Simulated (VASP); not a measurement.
Input of a VASP 6.6.1 run:

Contents of POSCAR:

```
Pt
1.0
    2.7871309958      0.0000000000      0.0000000000
    0.0000000000      2.7871309958      0.0000000000
    0.0000000000      0.0000000000     23.8832000000
Pt
5
Direct
    0.0000000000      0.0000000000      0.3349635539
    0.5000000000      0.5000000000      0.4174817767
    0.0000000000      0.0000000000      0.5000000000
    0.5000000000      0.5000000000      0.5825182233
    0.0000000000      0.0000000000      0.6650364461
```

File INCAR.step1:

```
PREC = Accurate
ENCUT = 520
ISMEAR = -1
SIGMA = 0.1
LREAL = False
LASPH = True
NELM = 80
LDIPOL = True
IDIPOL = 3
DIPOL = 0.5 0.5 0.500
NBANDS = 33
GGA = PE
ALGO = Normal
EDIFF = 1E-4
LWAVE = True
LCHARG = False
```

INCAR.step2

```
PREC = Accurate
ENCUT = 520
EDIFF = 1E-6
ISMEAR = -1
SIGMA = 0.1
LREAL = False
LASPH = True
NELM = 80
ALGO = Normal
ISIF = 2
LWAVE = False
LCHARG = True
LDIPOL = True
IDIPOL = 3
DIPOL = 0.5 0.5 0.500
METAGGA = R2SCAN
LMIXTAU = True
LELF = True
LVHAR = True
LVACPOTAV = True
NBANDS = 33
ISTART = 1
```

File KPOINTS:

```
Automatic mesh
0
Gamma
  13 13 1
```

Potentials or basis: VASP PAW PBE potentials, release 64 (Pt).

Run with:

```console
$ cat potpaw_PBE.64/Pt/POTCAR > POTCAR
$ cp INCAR.step1 INCAR
$ mpirun -np 1 vasp_std > vasp.out
$ cp INCAR.step2 INCAR
$ mpirun -np 1 vasp_std > vasp.out
```

Problem. Estimate the band gap on the k mesh.

Solution. Zero (bands 25 and 26 overlap by 1.50 eV).

Problem. What does it give for the largest force?

Solution. 0.322 eV/Å.

Forces in eV/Å, atoms in the order of the input:
```
Pt   0.000  0.000  0.322
Pt   0.000  0.000 -0.237
Pt   0.000  0.000  0.000
Pt   0.000  0.000  0.237
Pt   0.000  0.000 -0.322
```

Caveat: the PAW data sets were made with another functional, which shifts forces and pressure a little; spin-orbit coupling is left out, which moves the levels of the heavy elements.

Cost: the r2SCAN single point behind this (5 atoms in its input) took 17 min of wall time on one MPI rank of AMD EPYC 7R13 (Zen 3). The host was shared with other jobs, which can slow a run.
